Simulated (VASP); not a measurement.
# In (Pm-3m) in VASP: single point with PBEsol+D3(BJ)

Aim: the single point of In with PBEsol+D3(BJ).

Program: VASP 6.6.1. These are calculated values, not measurements. Logs are shortened: lines on timing, memory, paths and dates and some standing lists are left out, and cuts for length are marked.

### 1 The cell of the first run

It takes space group Pm-3m (No. 221, cubic). The conventional cell has a = 4.648 Å, b = 4.648 Å, c = 4.648 Å, α = 90.00°, β = 90.00°, γ = 90.00°. Within 4.3 Å of In (site symmetry 4/mmm) lie 8 In at 3.29 Å.

This isn't the form of In at room conditions, which is tetragonal.

### 2 Single point, PBEsol+D3(BJ)

Contents of INCAR:

```
SYSTEM = In
PREC = Accurate
ENCUT = 500
EDIFF = 1E-6
ISMEAR = -1
SIGMA = 0.1
LREAL = .FALSE.
LASPH = .TRUE.
NELM = 120
ALGO = Normal
ISIF = 2
LWAVE = .FALSE.
LCHARG = .FALSE.
GGA = PS
IVDW = 12
NBANDS = 26
GGA_COMPAT = .FALSE.
```

Contents of KPOINTS:

```
regular mesh
0
G
  5 5 5
  0 0 0
```

Contents of POSCAR:

```
In
1.0
    4.6479810000      0.0000000000      0.0000000000
    0.0000000000      4.6479810000      0.0000000000
    0.0000000000      0.0000000000      4.6479810000
In
3
Direct
    0.5000000000      0.0000000000      0.5000000000
    0.0000000000      0.5000000000      0.5000000000
    0.5000000000      0.5000000000      0.0000000000
```

Potentials or basis: VASP PAW PBE potentials, release 64 (In_d).

On the command line:

```
> cat potpaw_PBE.64/In_d/POTCAR > POTCAR
> mpirun -np 1 vasp_std > vasp.out
```

OUTCAR:

```text
SYSTEM = In
   PREC = Accurate
   ENCUT = 500
   EDIFF = 1E-6
   ISMEAR = -1
   LREAL = .FALSE.
   LASPH = .TRUE.
   NELM = 120
   ISIF = 2
   GGA = PS
   IVDW = 12
 IVDW          = 12

 ion  position               nearest neighbor table
   1  0.500  0.000  0.500-   2 3.29   3 3.29   3 3.29   2 3.29   3 3.29   3 3.29   2 3.29   2 3.29

   2  0.000  0.500  0.500-   1 3.29   3 3.29   3 3.29   1 3.29   1 3.29   3 3.29   3 3.29   1 3.29

   3  0.500  0.500  0.000-   1 3.29   2 3.29   1 3.29   2 3.29   1 3.29   1 3.29   2 3.29   2 3.29

  LATTYP: Found a simple cubic cell.
 ALAT       =     4.6479810000

  Lattice vectors:

 A1 = (   4.6479810000,   0.0000000000,   0.0000000000)
 A2 = (   0.0000000000,   4.6479810000,   0.0000000000)
 A3 = (   0.0000000000,   0.0000000000,   4.6479810000)

Analysis of symmetry for initial positions (statically):
=====================================================================
 Subroutine PRICEL returns:
 Original cell was already a primitive cell.

 Routine SETGRP: Setting up the symmetry group for a
 simple cubic supercell.

 Subroutine GETGRP returns: Found 48 space group operations
 (whereof 48 operations were pure point group operations)
 out of a pool of 48 trial point group operations.

The static configuration has the point symmetry O_h .

Analysis of symmetry for dynamics (positions and initial velocities):
=====================================================================
 Subroutine PRICEL returns:
 Original cell was already a primitive cell.

 Routine SETGRP: Setting up the symmetry group for a
 simple cubic supercell.

 Subroutine GETGRP returns: Found 48 space group operations
 (whereof 48 operations were pure point group operations)
 out of a pool of 48 trial point group operations.

The dynamic configuration has the point symmetry O_h .

 Subroutine INISYM returns: Found 48 space group operations
 (whereof 48 operations are pure point group operations),
 and found     1 'primitive' translations

----------------------------------------------------------------------------------------

                                     Primitive cell

  volume of cell :     100.4137

  direct lattice vectors                    reciprocal lattice vectors
     4.647981000  0.000000000  0.000000000     0.215147179  0.000000000  0.000000000
     0.000000000  4.647981000  0.000000000     0.000000000  0.215147179  0.000000000
     0.000000000  0.000000000  4.647981000     0.000000000  0.000000000  0.215147179

  length of vectors
     4.647981000  4.647981000  4.647981000     0.215147179  0.215147179  0.215147179

  position of ions in fractional coordinates (direct lattice)
     0.500000000  0.000000000  0.500000000
     0.000000000  0.500000000  0.500000000
     0.500000000  0.500000000  0.000000000

  ion indices of the primitive-cell ions
   primitive index   ion index
                 1           1
                 2           2
                 3           3

----------------------------------------------------------------------------------------

 KPOINTS: regular mesh

Automatic generation of k-mesh.
 Grid dimensions read from file:
 generate k-points for:    5    5    5

 Generating k-lattice:

  Cartesian coordinates                     Fractional coordinates (reciprocal lattice)
     0.043029436  0.000000000  0.000000000     0.200000000  0.000000000  0.000000000
     0.000000000  0.043029436  0.000000000     0.000000000  0.200000000  0.000000000
     0.000000000  0.000000000  0.043029436     0.000000000  0.000000000  0.200000000

  Length of vectors
     0.043029436  0.043029436  0.043029436

  Shift w.r.t. Gamma in fractional coordinates (k-lattice)
     0.000000000  0.000000000  0.000000000

 Subroutine IBZKPT returns following result:
 ===========================================

 Found     10 irreducible k-points:

 Following reciprocal coordinates:
            Coordinates               Weight
  0.000000  0.000000  0.000000      1.000000
  0.200000  0.000000  0.000000      6.000000
  0.400000  0.000000  0.000000      6.000000
  0.200000  0.200000  0.000000     12.000000
  0.400000  0.200000  0.000000     24.000000
  0.400000  0.400000  0.000000     12.000000
  0.200000  0.200000  0.200000      8.000000
  0.400000  0.200000  0.200000     24.000000
  0.400000  0.400000  0.200000     24.000000
  0.400000  0.400000  0.400000      8.000000
   k-points           NKPTS =     10   k-points in BZ     NKDIM =     10   number of bands    NBANDS=     26
   number of dos      NEDOS =    301   number of ions     NIONS =      3
   total plane-waves  NPLWV =  46656
   dimension x,y,z NGX =    36 NGY =   36 NGZ =   36
   dimension x,y,z NGXF=    72 NGYF=   72 NGZF=   72
   ions per type =               3
   NGX,Y,Z   is equivalent  to a cutoff of  12.88, 12.88, 12.88 a.u.
   NGXF,Y,Z  is equivalent  to a cutoff of  25.75, 25.75, 25.75 a.u.
 SYSTEM =  In
   PREC   = accura    normal or accurate (medium, high low for compatibility)
   ISTART =      0    job   : 0-new  1-cont  2-samecut
   ICHARG =      2    charge: 1-file 2-atom 10-const
   ISPIN  =      1    spin polarized calculation?
   LNONCOLLINEAR =      F non collinear calculations
   LSORBIT =      F    spin-orbit coupling
   LASPH  =      T    aspherical Exc in radial PAW
   ENCUT  =  500.0 eV  36.75 Ry    6.06 a.u.   8.47  8.47  8.47*2*pi/ulx,y,z
   NELM   =    120;   NELMIN=  2; NELMDL= -5     # of ELM steps
   EDIFF  = 0.1E-05   stopping-criterion for ELM
   LREAL  =      F    real-space projection
   EDIFFG = 0.1E-04   stopping-criterion for IOM
   NSW    =      0    number of steps for IOM
   IBRION =     -1    ionic relax: 0-MD 1-quasi-New 2-CG
   NFREE  =      0    steps in history (QN), initial steepest desc. (CG)
   ISIF   =      2    stress and relaxation
   ISYM   =      2    0-nonsym 1-usesym 2-fastsym
   POTIM  = 0.5000    time-step for ionic-motion
   TEBEG  =    0.0;   TEEND  =   0.0 temperature during run
   PSTRESS=    0.0 pullay stress
   NELECT =      39.0000    total number of electrons
   NUPDOWN=      -1.0000    fix difference up-down
   EMIN   =  10.00;   EMAX   =-10.00  energy-range for DOS
   EFERMI =   0.00;   METHOD = LEGACY
   ISMEAR =    -1;   SIGMA  =   0.10  broadening in eV -4-tet -1-fermi 0-gaus
   EFERMI_NEDOS =   21; number of points for ismear=-14 and -15
   IALGO  =     38    algorithm
   IMIX   =      4    mixing-type and parameters
     AMIX     =   0.40;   BMIX     =  1.00
     AMIX_MAG =   1.60;   BMIX_MAG =  1.00
  volume/ion in A,a.u.               =      33.47       225.88
  Fermi-wavevector in a.u.,A,eV,Ry     =   1.194443  2.257170 19.411345  1.426694
  Thomas-Fermi vector in A             =   2.330433
   LORBIT       =      0    0 simple, 1 ext, 2 COOP (PROOUT), +10 PAW based schemes
   GGA     = PS    functional components
   LHFCALC =     F    Hartree Fock is set to
   AEXX    =    0.0000 exact exchange contribution
   IVDW    =    12    specifies the selected vdW correction
   LEPSILON=     F    determine dielectric tensor
   LRPA    =     F    only Hartree local field effects (RPA)
 non-spin polarized calculation
  energy-cutoff  :      500.00
  volume of cell :      100.41
 maximum number of plane-waves:      2569
 NGX is ok and might be reduce to    36
   NGX = 17   NGY = 17   NGZ = 17

 number of electron      38.9999958 magnetization

 Free energy of the ion-electron system (eV)
  ---------------------------------------------------
  ext. energy  EPLUGINS =         0.00000000
  ---------------------------------------------------
  free energy    TOTEN  =        -8.37288214 eV

  energy without entropy =       -8.28374656  energy(sigma->0) =       -8.32831435

 E-fermi :   4.9612     XC(G=0):  -9.1278

 val. band max:        4.9530802363   @ k =   0.4000   0.2000   0.0000
 cond. band min:       4.9906682065   @ k =   0.4000   0.2000   0.2000
 fundamental gap:      0.0375879702
 Fermi energy:         4.9611529844

 k-point     1 :       0.0000    0.0000    0.0000
  band No.  band energies     occupation
      1      -9.8467      2.00000
      2      -9.8467      2.00000
      3      -9.8467      2.00000
      4      -9.8261      2.00000
      5      -9.6934      2.00000
      6      -9.6934      2.00000
[... 18 lines left out ...]
     25       9.7970      0.00000
     26      11.8488      0.00000

 k-point     2 :       0.2000    0.0000    0.0000
  band No.  band energies     occupation
      1      -9.8392      2.00000
      2      -9.8014      2.00000
      3      -9.8014      2.00000
      4      -9.7912      2.00000
      5      -9.6874      2.00000
      6      -9.6640      2.00000
[... 18 lines left out ...]
     25       9.1257      0.00000
     26      10.4026      0.00000

 k-point     3 :       0.4000    0.0000    0.0000
  band No.  band energies     occupation
      1      -9.8264      2.00000
      2      -9.7192      2.00000
      3      -9.6815      2.00000
      4      -9.6815      2.00000
      5      -9.6718      2.00000
      6      -9.5983      2.00000
[... 18 lines left out ...]
     25       8.6245      0.00000
     26      11.6936      0.00000

 k-point     4 :       0.2000    0.2000    0.0000
  band No.  band energies     occupation
      1      -9.8084      2.00000
      2      -9.7895      2.00000
      3      -9.7805      2.00000
      4      -9.7452      2.00000
      5      -9.6713      2.00000
      6      -9.6404      2.00000
[... 18 lines left out ...]
     25       9.7242      0.00000
     26      10.0716      0.00000

 k-point     5 :       0.4000    0.2000    0.0000
  band No.  band energies     occupation
      1      -9.7871      2.00000
      2      -9.7275      2.00000
      3      -9.6721      2.00000
      4      -9.6693      2.00000
      5      -9.6585      2.00000
      6      -9.5801      2.00000
[... 18 lines left out ...]
     25      10.1742      0.00000
     26      10.2200      0.00000

 k-point     6 :       0.4000    0.4000    0.0000
  band No.  band energies     occupation
      1      -9.7266      2.00000
      2      -9.7036      2.00000
      3      -9.6915      2.00000
      4      -9.6294      2.00000
      5      -9.6135      2.00000
      6      -9.6045      2.00000
[... 18 lines left out ...]
     25       8.6514      0.00000
     26      11.6768      0.00000

 k-point     7 :       0.2000    0.2000    0.2000
  band No.  band energies     occupation
      1      -9.8045      2.00000
      2      -9.7633      2.00000
      3      -9.7633      2.00000
      4      -9.7114      2.00000
      5      -9.6337      2.00000
      6      -9.6337      2.00000
[... 18 lines left out ...]
     25      10.3321      0.00000
     26      10.8805      0.00000

 k-point     8 :       0.4000    0.2000    0.2000
  band No.  band energies     occupation
      1      -9.7759      2.00000
      2      -9.7210      2.00000
      3      -9.6999      2.00000
      4      -9.6511      2.00000
      5      -9.6342      2.00000
      6      -9.6013      2.00000
[... 18 lines left out ...]
     25      10.6224      0.00000
     26      11.0150      0.00000

 k-point     9 :       0.4000    0.4000    0.2000
  band No.  band energies     occupation
      1      -9.7398      2.00000
      2      -9.7122      2.00000
      3      -9.6896      2.00000
      4      -9.6843      2.00000
      5      -9.6513      2.00000
      6      -9.6162      2.00000
[... 18 lines left out ...]
     25      11.0062      0.00000
     26      11.5333      0.00000

 k-point    10 :       0.4000    0.4000    0.4000
  band No.  band energies     occupation
      1      -9.7480      2.00000
      2      -9.7176      2.00000
      3      -9.7176      2.00000
      4      -9.6887      2.00000
      5      -9.6887      2.00000
      6      -9.6860      2.00000
[... 18 lines left out ...]
     25      12.4922      0.00000
     26      13.6142      0.00000

------------------------ aborting loop because EDIFF is reached ----------------------------------------

 Edisp (eV)   -0.83757

 E8    (eV) :    -0.6065

  FORCE on cell =-STRESS in cart. coord.  units (eV):
  Direction    XX          YY          ZZ          XY          YZ          ZX
  --------------------------------------------------------------------------------------
  -------------------------------------------------------------------------------------
  Total      -3.26470    -3.26470    -3.26470     0.00000    -0.00000     0.00000
  in kB     -52.09074   -52.09074   -52.09074     0.00000    -0.00000     0.00000
  external pressure =      -52.09 kB  Pullay stress =        0.00 kB

 VOLUME and BASIS-vectors are now :
 -----------------------------------------------------------------------------
  energy-cutoff  :      500.00
  volume of cell :      100.41
      direct lattice vectors                 reciprocal lattice vectors
     4.647981000  0.000000000  0.000000000     0.215147179  0.000000000  0.000000000
     0.000000000  4.647981000  0.000000000     0.000000000  0.215147179  0.000000000
     0.000000000  0.000000000  4.647981000     0.000000000  0.000000000  0.215147179

 POSITION                                       TOTAL-FORCE (eV/Angst)
 -----------------------------------------------------------------------------------
      2.32399      0.00000      2.32399         0.000000      0.000000      0.000000
      0.00000      2.32399      2.32399         0.000000      0.000000      0.000000
      2.32399      2.32399      0.00000         0.000000      0.000000      0.000000
 -----------------------------------------------------------------------------------
    total drift:                                0.000000      0.000000      0.000000

  FREE ENERGIE OF THE ION-ELECTRON SYSTEM (eV)
  ---------------------------------------------------
  free  energy   TOTEN  =        -9.2104503240 eV

  energy  without entropy=       -9.1213147448  energy(sigma->0) =       -9.16588253
```

It took 23 s on 1 thread of Intel Xeon 8259CL, shared host; peak memory 0.2 GiB.

Results:

| Property | Result |
| --- | --- |
| Free energy | -9.2105 eV |
| Pressure | -5.2 GPa |
| Band gap on the k mesh | zero (an odd number of electrons rules out a gap without spin polarisation) |
| Dispersion energy per atom | -0.279 eV |

Levels at points of the mesh, in eV from the Fermi level:
```csv
k point,band 17,band 18,band 19,band 20,band 21,band 22,band 23,band 24
"(0.00, 0.00, 0.00)",-1.69,-1.69,-1.09,-1.09,-1.09,3.17,4.84,4.84
```

Caveat: the cell stands under tension; the PAW data sets were made with another functional, which shifts forces and pressure a little; spin-orbit coupling is left out, which moves the levels of the heavy elements.

The gap in the log of VASP goes by the Fermi energy; the results here count the filled bands.